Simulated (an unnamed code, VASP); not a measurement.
**Li: VASP beside the unnamed code**

Contents of INCAR:

```
PREC = Accurate
ENCUT = 600
EDIFF = 1E-6
ISMEAR = 0
SIGMA = 0.1
LREAL = F
LASPH = T
NELM = 80
ALGO = Fast
ISIF = 3
LWAVE = F
LCHARG = F
GGA = PE
IBRION = 2
NSW = 100
EDIFFG = -0.01
```

The input KPOINTS:

```
Automatic mesh
0
Gamma
  12 12 10
```

The input POSCAR:

```
Li
1.0
    2.5708462212     -2.7843488262      0.0000000000
    2.5708462212      2.7843488262      0.0000000000
    0.0000000000      0.0000000000      4.8410630225
Li
3
Direct
    0.7291350363      0.2708649637      0.5000000000
    0.2708649637      0.7291350363      0.5000000000
    0.0000000000      0.0000000000      0.0000000000
```

Input for the unnamed code:

```yaml
crystal:
  lattice:
    - [2.5708462212, -2.7843488262, 0.0]
    - [2.5708462212, 2.7843488262, 0.0]
    - [0.0, 0.0, 4.8410630225]
  atoms:
    - { symbol: Li, position: [0.7291350363, 0.2708649637, 0.5] }
    - { symbol: Li, position: [0.2708649637, 0.7291350363, 0.5] }
    - { symbol: Li, position: [0.0, 0.0, 0.0] }
basis:
  ecutwfc: 420
kpoints:
  mp_grid: { grid: [12, 12, 10] }
hamiltonian:
  xc: pbe
scf:
  occupations: { method: gaussian, width: 0.1 }
output:
  forces: true
  stress: true
  eigenvalues: true
  write_density: true
  write_potential: true
  elf: true
  volumetric_format: npy
relax:
  adjacent_minimum: "off"
  f_tol: 0.01
  max_steps: 80
  cell: { stress_tol: 0.05 }
```

Alike in both runs: task relaxation of cell and atoms; functional PBE; k mesh 12 × 12 × 10; occupations gaussian, width 0.1 eV; no spin polarisation.

|  | VASP | unnamed code |
| --- | --- | --- |
| version | VASP 6.6.1 | unnamed code |
| potentials or method | VASP PAW PBE potentials, release 64 (Li_sv) | scalar-relativistic, plane waves, PAW |
| plane-wave cutoff (eV) | 600 | 420 |
| valence electrons in the cell | 9 | 9 |

|  | VASP | unnamed code | unnamed code less VASP |
| --- | --- | --- | --- |
| gap on the k mesh at the Fermi level, each at its own relaxed structure (eV) | none | none | - |
| relaxed volume (Å³/atom) | 18.59 | 20.25 | +1.660 |
| relaxed length of the cell vector where the two differ most in proportion (Å) | 4.457 | 4.924 | +0.4669 |

A gap of «none» marks a metal or a gap that the smearing closes. One of these differences is far larger than is usual between the two programs; its cause wasn't traced.

Noted on VASP's run: the cutoff is under 1.25 times that of the potentials, so the pressure is a little rough; the volume moved by over 15 %.

Cost of the runs:

- unnamed code: 137 s of wall time on 1 thread of an Intel Xeon Platinum 8488C (Sapphire Rapids), started by `dft run input.yaml --threads 1 --pin off --max-ram 2560MiB --backend cpu --events-out ev --progress --plain --runs-dir out`.

Each run was timed once on a shared host, so it is rough. The unnamed code's time covers its whole relaxation, of 19 steps. The unnamed code was a development build.
